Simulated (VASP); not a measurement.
## Ca2RuO3: single point with PBE

Ca2RuO3:

```xyz
12
Lattice="3.3761 0.0000 0.0000 0.0000 5.8476 0.0000 0.0000 0.0000 7.4777" Properties=species:S:1:pos:R:3 pbc="T T T"
Ca    3.3761    1.9492    2.3346
Ca    1.6881    4.8730    2.3346
Ca    1.6881    0.9746    5.1432
Ca    3.3761    3.8984    5.1432
Ru    3.3761    0.0000    0.0000
Ru    1.6881    2.9238    0.0000
O     3.3761    1.9492    6.5268
O     1.6881    4.8730    6.5268
O     1.6881    0.9746    0.9509
O     3.3761    3.8984    0.9509
O     1.6881    2.9238    3.7389
O     3.3761    0.0000    3.7389
```

| Item | Value |
| --- | --- |
| Program | VASP 6.6.1 |
| Task | single point |
| Functional | PBE |
| Potentials or basis | VASP PAW PBE potentials, release 64 (Ca_sv, Ru_pv, O) |
| Cutoff | 520 eV |
| k mesh | 4 × 2 × 2 |
| Occupations | gaussian, width 0.1 eV |
| Spin | no spin polarisation |

The pressure is 0.6 GPa, the largest force is 0.026 eV/Å and the band gap on the k mesh is 1.52 eV.

Forces on the atoms (eV/Å):
```
Ca   0.000  0.001  0.006
Ca   0.000  0.001  0.006
Ca   0.000 -0.001 -0.006
Ca   0.000 -0.001 -0.006
Ru   0.000  0.000  0.000
Ru   0.000  0.000  0.000
O    0.000 -0.009  0.024
O    0.000 -0.009  0.024
O    0.000  0.009 -0.024
O    0.000  0.009 -0.024
O    0.000  0.000  0.000
O    0.000  0.000  0.000
```

Levels at points of the mesh, in eV from the valence-band top:
| k point | band 50 | band 51 | band 52 | band 53 | band 54 | band 55 |
| --- | --- | --- | --- | --- | --- | --- |
| (0.00, 0.00, 0.00) | -0.37 | -0.36 | -0.03 | 1.52 | 2.45 | 2.51 |
| (0.50, 0.00, 0.00) | -0.30 | -0.17 | -0.17 | 1.66 | 1.66 | 2.05 |
| (0.00, 0.50, 0.00) | -0.47 | -0.09 | -0.09 | 1.81 | 1.81 | 2.38 |
| (0.50, 0.50, 0.00) | -0.37 | -0.35 | -0.35 | 1.52 | 1.52 | 2.45 |
| (0.00, 0.00, 0.50) | -0.36 | -0.35 | 0.00 | 1.60 | 2.23 | 2.47 |
| (0.50, 0.00, 0.50) | -0.31 | -0.14 | -0.14 | 1.66 | 1.66 | 2.08 |
| (0.00, 0.50, 0.50) | -0.48 | -0.09 | -0.09 | 1.66 | 1.66 | 2.33 |
| (0.50, 0.50, 0.50) | -0.36 | -0.35 | -0.35 | 1.60 | 1.60 | 2.23 |

Wall time 80 s on 1 thread of Intel(R) Xeon(R) 6975P-C (Granite Rapids) (shared host), peak memory 0.3 GiB.

Caveat: the k points lie up to 0.54 Å⁻¹ apart. A k mesh can miss the band edges.
